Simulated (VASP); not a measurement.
Wanted: the native input for a VASP 6.6.1 run.

```yaml
Task: single point
Functional: PBE
Potentials_or_basis: VASP PAW PBE potentials, release 64 (Fe_sv, O_h)
Cutoff: 1340 eV
k_mesh: 14 × 14 × 14
Occupations: gaussian, width 0.05 eV
Spin: no spin polarisation
Dipole_correction: no
Further_INCAR_settings: ALGO = Normal; EDIFF = 1e-06; NBANDS = 18
```

The structure of FeO lies in POSCAR:

```
FeO
1.0
    0.0000000000      2.0451956301      2.0451956301
    2.0451956301      0.0000000000      2.0451956301
    2.0451956301      2.0451956301      0.0000000000
Fe O
1 1
Direct
    0.0000000000      0.0000000000      0.0000000000
    0.5000000000      0.5000000000      0.5000000000
```

One way to write it, as run:

INCAR

```
SYSTEM = FeO
PREC     = Accurate       ! precision mode
ENCUT    = 1340           ! plane-wave cutoff, eV
EDIFF    = 1E-6           ! SCF threshold, eV
ISMEAR   = 0              ! smearing method
SIGMA    = 0.05           ! smearing width, eV
LREAL    = .FALSE.        ! projectors in reciprocal space
LASPH    = .TRUE.         ! aspherical terms in the spheres
NELM     = 120            ! most SCF steps
ALGO     = Normal         ! electronic algorithm
ISIF     = 2              ! what is computed and relaxed
LWAVE    = .FALSE.        ! write WAVECAR
LCHARG   = .TRUE.         ! write CHGCAR
GGA      = PE             ! functional
LELF     = .TRUE.         ! ELF
LVHAR    = .TRUE.       
NBANDS   = 18             ! bands
GGA_COMPAT= .FALSE.
```

KPOINTS

```
Automatic mesh
0
G
  14 14 14
  0 0 0
```

Potentials or basis: VASP PAW PBE potentials, release 64 (Fe_sv, O_h).

Run with:

```bash
$ cat potpaw_PBE.64/Fe_sv/POTCAR potpaw_PBE.64/O_h/POTCAR > POTCAR
$ mpirun -np 1 vasp_std > vasp.out
```

It gave:

The pressure is -0.6 GPa. The band gap on the k mesh is zero (bands 11 and 12 overlap by 1.10 eV).

Caveat: the run has no spin polarisation; semilocal functionals often make such compounds metallic where correlation or magnetic order opens a gap, which also shifts bond lengths.

It took 89 s on 1 thread of Intel(R) Xeon(R) Platinum 8259CL CPU @ 2.50GHz (Skylake/Cascade Lake) (shared host), peak memory 0.29 GiB.
